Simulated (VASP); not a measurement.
YMgC2N2: relaxation of cell and atoms with PBE

YMgC2N2:

```
CELL_PARAMETERS angstrom
3.22799 -1.72000 0.00000
3.22799 1.72000 0.00000
-3.17218 0.00000 6.98170
ATOMIC_POSITIONS crystal
Y 0.50000 0.50000 0.50000
Mg 0.00000 0.00000 0.00000
C 0.22082 0.22082 0.81086
C 0.77918 0.77918 0.18914
N 0.28121 0.28121 0.67399
N 0.71879 0.71879 0.32601
```

* Program: VASP 6.6.1
* Task: relaxation of cell and atoms
* Functional: PBE
* Potentials or basis: VASP PAW PBE potentials, release 64 (Y_sv, Mg, C, N)
* Cutoff: 600 eV
* k mesh: 12 × 12 × 6
* Occupations: gaussian, width 0.1 eV
* Spin: no spin polarisation
* Dipole correction: no
* Further INCAR settings: ALGO = Normal; EDIFF = 1e-07; IBRION = 2; EDIFFG = -0.01; NSW = 100; ISIF = 3

```yaml
Relaxed_volume: 12.90 Å³/atom
Relaxed_cell: a = 3.652 Å, b = 3.652 Å, c = 7.706 Å, α = 111.96°, β = 111.96°, γ = 56.24°
Space_group_after_relaxing_to_0.1_Å: C2/m (No. 12)
Energy_gained_by_relaxing: 0.3 meV/atom
Ionic_steps: 32
Pressure_after_relaxing: 0.0 GPa
Largest_force_after_relaxing: 0.008 eV/Å
Band_gap_on_the_k_mesh: zero (an odd number of electrons rules out a gap without spin polarisation)
```

Forces in eV/Å, atoms in the order of the input:
```
Y    0.000  0.000  0.000
Mg   0.000  0.000  0.000
C   -0.001  0.000  0.002
C    0.001  0.000 -0.002
N    0.003  0.000 -0.007
N   -0.003  0.000  0.007
```

Step by step:
```csv
step,energy change (eV),largest force (eV/Å),pressure (GPa),volume (Å³)
1,0.0000,0.1682,0.07,77.53
2,0.0146,0.9244,-1.79,77.59
3,-0.0005,0.0416,-0.22,77.54
4,-0.0008,0.0337,-0.01,77.38
5,-0.0008,0.0291,0.11,77.29
6,-0.0010,0.0255,0.11,77.31
7,-0.0011,0.0652,0.10,77.35
8,-0.0011,0.0440,0.04,77.37
9,-0.0011,0.0253,-0.05,77.39
10,-0.0011,0.0247,-0.04,77.39
11,-0.0012,0.0233,-0.04,77.40
12,-0.0013,0.0209,-0.02,77.41
13,-0.0013,0.0190,0.00,77.42
14,-0.0014,0.0189,-0.01,77.42
15,-0.0014,0.0167,0.02,77.42
16,-0.0015,0.0671,0.09,77.42
17,-0.0015,0.0660,0.09,77.42
18,-0.0015,0.0621,0.08,77.42
19,-0.0016,0.0542,0.06,77.43
20,-0.0017,0.0385,0.01,77.44
21,-0.0018,0.0153,-0.09,77.46
22,-0.0017,0.0837,-0.27,77.50
23,-0.0018,0.0332,-0.13,77.47
24,-0.0018,0.0217,-0.10,77.46
25,-0.0018,0.0141,-0.08,77.45
26,-0.0018,0.0396,-0.02,77.44
27,-0.0018,0.0238,-0.06,77.45
28,-0.0019,0.0171,-0.04,77.44
29,-0.0019,0.0122,-0.02,77.41
30,-0.0019,0.0141,-0.02,77.40
31,-0.0019,0.0108,0.04,77.39
32,-0.0019,0.0077,0.03,77.39
```

Final structure:
```cif
data_structure
_symmetry_space_group_name_H-M 'P 1'
_symmetry_Int_Tables_number 1
_cell_length_a 3.6522
_cell_length_b 3.6522
_cell_length_c 7.7059
_cell_angle_alpha 111.956
_cell_angle_beta 111.956
_cell_angle_gamma 56.238
_cell_volume 77.39
loop_
_atom_site_label
_atom_site_type_symbol
_atom_site_fract_x
_atom_site_fract_y
_atom_site_fract_z
_atom_site_occupancy
Y1 Y 0.50000 0.50000 0.50000 1
Mg1 Mg 0.00000 0.00000 0.00000 1
C1 C 0.22630 0.22630 0.81203 1
C2 C 0.77370 0.77370 0.18797 1
N1 N 0.28335 0.28335 0.67387 1
N2 N 0.71665 0.71665 0.32613 1
```

Levels at points of the mesh, in eV from the Fermi level:
```csv
k point,band 12,band 13,band 14,band 15,band 16,band 17,band 18,band 19
"(0.00, 0.00, 0.00)",-5.35,-5.10,-4.43,-1.20,0.08,0.46,1.59,2.18
"(0.50, 0.00, 0.00)",-5.53,-5.37,-4.59,-1.80,-0.59,0.44,1.34,3.26
"(0.50, 0.50, 0.00)",-5.72,-5.63,-4.31,-1.27,0.73,1.49,1.80,2.37
"(0.00, 0.00, 0.50)",-5.20,-5.14,-4.91,-0.50,-0.27,0.41,1.57,1.63
"(0.50, 0.00, 0.50)",-5.76,-5.19,-5.08,-2.14,0.32,0.58,1.13,3.53
"(0.50, 0.50, 0.50)",-5.81,-5.52,-4.30,-0.19,0.06,1.49,1.92,2.30
```

Wall time 120 min on 1 thread of Intel Xeon 8259CL (shared host), peak memory 0.73 GiB.

Caveat: an odd number of electrons without spin polarisation forces a metal; a magnetic or distorted state may lie lower.
